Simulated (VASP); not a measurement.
# Cd2TeO (P4mm) in VASP: single point with PBE

Aim: the single point of Cd2TeO with PBE.

All numbers are computed with VASP 6.6.1; they aren't measurements. Logs are shortened: lines on timing, memory, paths and dates and some standing lists are left out, and cuts for length are marked.

### Step 1. The cell of the first run

The structure is tetragonal, space group P4mm (No. 99). The conventional cell has a = 3.587 Å, b = 3.587 Å, c = 7.032 Å, α = 90.00°, β = 90.00°, γ = 90.00°. Within 3.4 Å of Cd (site symmetry 4mm) lie 4 O at 2.56 Å and 1 Te at 2.99 Å. Cd (site symmetry 4mm) has 1 O at 2.16 Å and 4 Te at 2.94 Å within 3.0 Å. Within 4.7 Å of Te (site symmetry 4mm) lie 10 Cd at 2.94 to 4.67 Å and 4 Te at 3.59 Å and 8 O at 4.22 to 4.45 Å. O (site symmetry 4mm) has 5 Cd at 2.16 to 2.56 Å within 2.9 Å.

The cell was generated, and may not be a known phase.

### Step 2. Single point, PBE

The input, INCAR:

```
SYSTEM = Cd2TeO
PREC = Accurate
ENCUT = 600
EDIFF = 1E-6
ISMEAR = 0
SIGMA = 0.15
LREAL = .FALSE.
LASPH = .TRUE.
NELM = 120
ALGO = Normal
ISIF = 2
LWAVE = .FALSE.
LCHARG = .TRUE.
GGA = PE
LELF = .TRUE.
LVHAR = .TRUE.
NBANDS = 26
GGA_COMPAT = .FALSE.
```

The input, KPOINTS:

```
regular mesh
0
G
  4 4 2
  0 0 0
```

The input, POSCAR:

```
Cd2TeO
1.0
    3.5871695758      0.0000000000      0.0000000000
    0.0000000000      3.5871695758      0.0000000000
    0.0000000000      0.0000000000      7.0316352840
Cd Te O
2 1 1
Direct
    0.0000000000      0.0000000000     -0.1553038307
    0.5000000000      0.5000000000      0.2060625678
    0.0000000000      0.0000000000      0.4188176547
    0.5000000000      0.5000000000      0.8985289281
```

Potentials or basis: VASP PAW PBE potentials, release 64 (Cd, Te, O).

Command:

```console
$ cat potpaw_PBE.64/Cd/POTCAR potpaw_PBE.64/Te/POTCAR potpaw_PBE.64/O/POTCAR > POTCAR
$ mpirun -np 1 vasp_std > vasp.out
```

OUTCAR:

```text
SYSTEM = Cd2TeO
   PREC = Accurate
   ENCUT = 600
   EDIFF = 1E-6
   ISMEAR = 0
   LREAL = .FALSE.
   LASPH = .TRUE.
   NELM = 120
   ISIF = 2
   GGA = PE

 ion  position               nearest neighbor table
   1  0.000  0.000  0.845-   4 2.56   4 2.56   4 2.56   4 2.56   3 2.99   2 3.59   2 3.59   2 3.59
                             2 3.59
   2  0.500  0.500  0.206-   4 2.16   3 2.94   3 2.94   3 2.94   3 2.94   1 3.59   1 3.59   1 3.59
                             1 3.59
   3  0.000  0.000  0.419-   2 2.94   2 2.94   2 2.94   2 2.94   1 2.99
   4  0.500  0.500  0.899-   2 2.16   1 2.56   1 2.56   1 2.56   1 2.56

  LATTYP: Found a simple tetragonal cell.
 ALAT       =     3.5871695758
 C/A-ratio  =     1.9602182544

  Lattice vectors:

 A1 = (   3.5871695758,   0.0000000000,   0.0000000000)
 A2 = (   0.0000000000,   3.5871695758,   0.0000000000)
 A3 = (   0.0000000000,   0.0000000000,   7.0316352840)

Analysis of symmetry for initial positions (statically):
=====================================================================
 Subroutine PRICEL returns:
 Original cell was already a primitive cell.

 Routine SETGRP: Setting up the symmetry group for a
 simple tetragonal supercell.

 Subroutine GETGRP returns: Found  8 space group operations
 (whereof  8 operations were pure point group operations)
 out of a pool of 16 trial point group operations.

The static configuration has the point symmetry C_4v.

Analysis of symmetry for dynamics (positions and initial velocities):
=====================================================================
 Subroutine PRICEL returns:
 Original cell was already a primitive cell.

 Routine SETGRP: Setting up the symmetry group for a
 simple tetragonal supercell.

 Subroutine GETGRP returns: Found  8 space group operations
 (whereof  8 operations were pure point group operations)
 out of a pool of 16 trial point group operations.

The dynamic configuration has the point symmetry C_4v.

 Subroutine INISYM returns: Found  8 space group operations
 (whereof  8 operations are pure point group operations),
 and found     1 'primitive' translations

----------------------------------------------------------------------------------------

                                     Primitive cell

  volume of cell :      90.4816

  direct lattice vectors                    reciprocal lattice vectors
     3.587169576  0.000000000  0.000000000     0.278771321  0.000000000  0.000000000
     0.000000000  3.587169576  0.000000000     0.000000000  0.278771321  0.000000000
     0.000000000  0.000000000  7.031635284     0.000000000  0.000000000  0.142214429

  length of vectors
     3.587169576  3.587169576  7.031635284     0.278771321  0.278771321  0.142214429

  position of ions in fractional coordinates (direct lattice)
     0.000000000  0.000000000  0.844696169
     0.500000000  0.500000000  0.206062568
     0.000000000  0.000000000  0.418817655
     0.500000000  0.500000000  0.898528928

  ion indices of the primitive-cell ions
   primitive index   ion index
                 1           1
                 2           2
                 3           3
                 4           4

----------------------------------------------------------------------------------------

 KPOINTS: regular mesh

Automatic generation of k-mesh.
 Grid dimensions read from file:
 generate k-points for:    4    4    2

 Generating k-lattice:

  Cartesian coordinates                     Fractional coordinates (reciprocal lattice)
     0.069692830  0.000000000  0.000000000     0.250000000  0.000000000  0.000000000
     0.000000000  0.069692830  0.000000000     0.000000000  0.250000000  0.000000000
     0.000000000  0.000000000  0.071107215     0.000000000  0.000000000  0.500000000

  Length of vectors
     0.069692830  0.069692830  0.071107215

  Shift w.r.t. Gamma in fractional coordinates (k-lattice)
     0.000000000  0.000000000  0.000000000

 Subroutine IBZKPT returns following result:
 ===========================================

 Found     12 irreducible k-points:

 Following reciprocal coordinates:
            Coordinates               Weight
  0.000000  0.000000  0.000000      1.000000
  0.250000  0.000000  0.000000      4.000000
  0.500000  0.000000  0.000000      2.000000
  0.250000  0.250000  0.000000      4.000000
  0.500000  0.250000  0.000000      4.000000
  0.500000  0.500000  0.000000      1.000000
  0.000000  0.000000  0.500000      1.000000
  0.250000  0.000000  0.500000      4.000000
  0.500000  0.000000  0.500000      2.000000
  0.250000  0.250000  0.500000      4.000000
  0.500000  0.250000  0.500000      4.000000
  0.500000  0.500000  0.500000      1.000000
   k-points           NKPTS =     12   k-points in BZ     NKDIM =     12   number of bands    NBANDS=     26
   number of dos      NEDOS =    301   number of ions     NIONS =      4
   total plane-waves  NPLWV =  50400
   dimension x,y,z NGX =    30 NGY =   30 NGZ =   56
   dimension x,y,z NGXF=    60 NGYF=   60 NGZF=  112
   ions per type =               2   1   1
   NGX,Y,Z   is equivalent  to a cutoff of  13.90, 13.90, 13.24 a.u.
   NGXF,Y,Z  is equivalent  to a cutoff of  27.81, 27.81, 26.48 a.u.
 SYSTEM =  Cd2TeO
   PREC   = accura    normal or accurate (medium, high low for compatibility)
   ISTART =      0    job   : 0-new  1-cont  2-samecut
   ICHARG =      2    charge: 1-file 2-atom 10-const
   ISPIN  =      1    spin polarized calculation?
   LNONCOLLINEAR =      F non collinear calculations
   LSORBIT =      F    spin-orbit coupling
   LASPH  =      T    aspherical Exc in radial PAW
   ENCUT  =  600.0 eV  44.10 Ry    6.64 a.u.   7.16  7.16 14.04*2*pi/ulx,y,z
   NELM   =    120;   NELMIN=  2; NELMDL= -5     # of ELM steps
   EDIFF  = 0.1E-05   stopping-criterion for ELM
   LREAL  =      F    real-space projection
   EDIFFG = 0.1E-04   stopping-criterion for IOM
   NSW    =      0    number of steps for IOM
   IBRION =     -1    ionic relax: 0-MD 1-quasi-New 2-CG
   NFREE  =      0    steps in history (QN), initial steepest desc. (CG)
   ISIF   =      2    stress and relaxation
   ISYM   =      2    0-nonsym 1-usesym 2-fastsym
   POTIM  = 0.5000    time-step for ionic-motion
   TEBEG  =    0.0;   TEEND  =   0.0 temperature during run
   PSTRESS=    0.0 pullay stress
   NELECT =      36.0000    total number of electrons
   NUPDOWN=      -1.0000    fix difference up-down
   EMIN   =  10.00;   EMAX   =-10.00  energy-range for DOS
   EFERMI =   0.00;   METHOD = LEGACY
   ISMEAR =     0;   SIGMA  =   0.15  broadening in eV -4-tet -1-fermi 0-gaus
   EFERMI_NEDOS =   21; number of points for ismear=-14 and -15
   IALGO  =     38    algorithm
   IMIX   =      4    mixing-type and parameters
     AMIX     =   0.40;   BMIX     =  1.00
     AMIX_MAG =   1.60;   BMIX_MAG =  1.00
  volume/ion in A,a.u.               =      22.62       152.65
  Fermi-wavevector in a.u.,A,eV,Ry     =   1.204081  2.275383 19.725869  1.449810
  Thomas-Fermi vector in A             =   2.339816
   LORBIT       =      0    0 simple, 1 ext, 2 COOP (PROOUT), +10 PAW based schemes
   GGA     = PE    functional components
   LHFCALC =     F    Hartree Fock is set to
   AEXX    =    0.0000 exact exchange contribution
   IVDW    =     0    specifies the selected vdW correction
   LEPSILON=     F    determine dielectric tensor
   LRPA    =     F    only Hartree local field effects (RPA)
 non-spin polarized calculation
 Gauss-broadening in eV      SIGMA  =   0.15
  energy-cutoff  :      600.00
  volume of cell :       90.48
 maximum number of plane-waves:      3064
 NGX is ok and might be reduce to    30

 number of electron      35.9999999 magnetization

 Free energy of the ion-electron system (eV)
  ---------------------------------------------------
  ext. energy  EPLUGINS =         0.00000000
  ---------------------------------------------------
  free energy    TOTEN  =       -11.08141420 eV

  energy without entropy =      -11.05945632  energy(sigma->0) =      -11.07043526

 E-fermi :   3.8447     XC(G=0):  -9.8584

 val. band max:        3.8376647934   @ k =   0.2500   0.0000   0.5000
 cond. band min:       3.8552827836   @ k =   0.2500   0.0000   0.0000
 fundamental gap:      0.0176179902
 Fermi energy:         3.8446786217

 k-point     1 :       0.0000    0.0000    0.0000
  band No.  band energies     occupation
      1     -14.0691      2.00000
      2      -9.0119      2.00000
      3      -5.5141      2.00000
      4      -5.3466      2.00000
      5      -5.1890      2.00000
      6      -5.1890      2.00000
[... 18 lines left out ...]
     25      11.1593      0.00000
     26      12.7559      0.00000

 k-point     2 :       0.2500    0.0000    0.0000
  band No.  band energies     occupation
      1     -13.9854      2.00000
      2      -8.5860      2.00000
      3      -5.4504      2.00000
      4      -5.2442      2.00000
      5      -5.2423      2.00000
      6      -5.2149      2.00000
[... 18 lines left out ...]
     25      11.3235      0.00000
     26      12.3602      0.00000

 k-point     3 :       0.5000    0.0000    0.0000
  band No.  band energies     occupation
      1     -13.8989      2.00000
      2      -8.0481      2.00000
      3      -5.4295      2.00000
      4      -5.3345      2.00000
      5      -5.1756      2.00000
      6      -5.1569      2.00000
[... 18 lines left out ...]
     25      11.3850      0.00000
     26      11.6798      0.00000

 k-point     4 :       0.2500    0.2500    0.0000
  band No.  band energies     occupation
      1     -13.9366      2.00000
      2      -8.2036      2.00000
      3      -5.3511      2.00000
      4      -5.3289      2.00000
      5      -5.2603      2.00000
      6      -5.1845      2.00000
[... 18 lines left out ...]
     25      10.1229      0.00000
     26      11.5282      0.00000
[... 148 lines left out ...]
      1     -13.9357      2.00000
      2      -8.1827      2.00000
      3      -5.3664      2.00000
      4      -5.3397      2.00000
      5      -5.2597      2.00000
      6      -5.1872      2.00000
[... 18 lines left out ...]
     25      11.6582      0.00000
     26      12.4052      0.00000

 k-point    11 :       0.5000    0.2500    0.5000
  band No.  band energies     occupation
      1     -13.8867      2.00000
      2      -7.7133      2.00000
      3      -5.4727      2.00000
      4      -5.3391      2.00000
      5      -5.1873      2.00000
      6      -5.1688      2.00000
[... 18 lines left out ...]
     25      10.9983      0.00000
     26      11.3735      0.00000

 k-point    12 :       0.5000    0.5000    0.5000
  band No.  band energies     occupation
      1     -13.8753      2.00000
      2      -7.3596      2.00000
      3      -5.4519      2.00000
      4      -5.4519      2.00000
      5      -5.2010      2.00000
      6      -5.1134      2.00000
[... 18 lines left out ...]
     25      10.1791      0.00000
     26      10.1791      0.00000

------------------------ aborting loop because EDIFF is reached ----------------------------------------

  FORCE on cell =-STRESS in cart. coord.  units (eV):
  Direction    XX          YY          ZZ          XY          YZ          ZX
  --------------------------------------------------------------------------------------
  -------------------------------------------------------------------------------------
  Total       -0.0037156     -0.0037156      0.3165979      0.0000000     -0.0000000      0.0000000
  in kB       -0.0657937     -0.0657937      5.6060689      0.0000000     -0.0000000      0.0000000
  external PRESSURE =       1.8248272 kB  Pullay stress =       0.0000000 kB

 VOLUME and BASIS-vectors are now :
 -----------------------------------------------------------------------------
  energy-cutoff  :      600.00
  volume of cell :       90.48
      direct lattice vectors                 reciprocal lattice vectors
     3.587169576  0.000000000  0.000000000     0.278771321  0.000000000  0.000000000
     0.000000000  3.587169576  0.000000000     0.000000000  0.278771321  0.000000000
     0.000000000  0.000000000  7.031635284     0.000000000  0.000000000  0.142214429

 POSITION                                       TOTAL-FORCE (eV/Angst)
 -----------------------------------------------------------------------------------
      0.00000      0.00000      5.93960         0.000000     -0.000000     -0.016850
      1.79358      1.79358      1.44896         0.000000     -0.000000      0.053314
      0.00000      0.00000      2.94497         0.000000     -0.000000      0.009014
      1.79358      1.79358      6.31813         0.000000      0.000000     -0.045478
 -----------------------------------------------------------------------------------
    total drift:                                0.000000      0.000000      0.000611

  FREE ENERGIE OF THE ION-ELECTRON SYSTEM (eV)
  ---------------------------------------------------
  free  energy   TOTEN  =       -11.0814141992 eV

  energy  without entropy=      -11.0594563231  energy(sigma->0) =      -11.07043526
```

Wall time 32 s (1 thread of Intel Xeon 8481C, shared host); peak memory 0.23 GiB.

Results:

```
Free energy            : -11.0814 eV
Pressure               : 0.2 GPa
Largest force          : 0.053 eV/Å
Band gap on the k mesh : zero (bands 18 and 19 overlap by 1.36 eV)
```

Forces on the atoms (eV/Å):
```
Cd   0.000  0.000 -0.017
Cd   0.000  0.000  0.053
Te   0.000  0.000  0.009
O    0.000  0.000 -0.045
```

Stress tensor (GPa, compression positive):
```
-0.01  0.00  0.00
 0.00 -0.01  0.00
 0.00  0.00  0.56
```

Caveat: the k points lie up to 0.45 Å⁻¹ apart, too coarse for converged energies and pressures of a metal; spin-orbit coupling is left out, which moves the levels of the heavy elements.
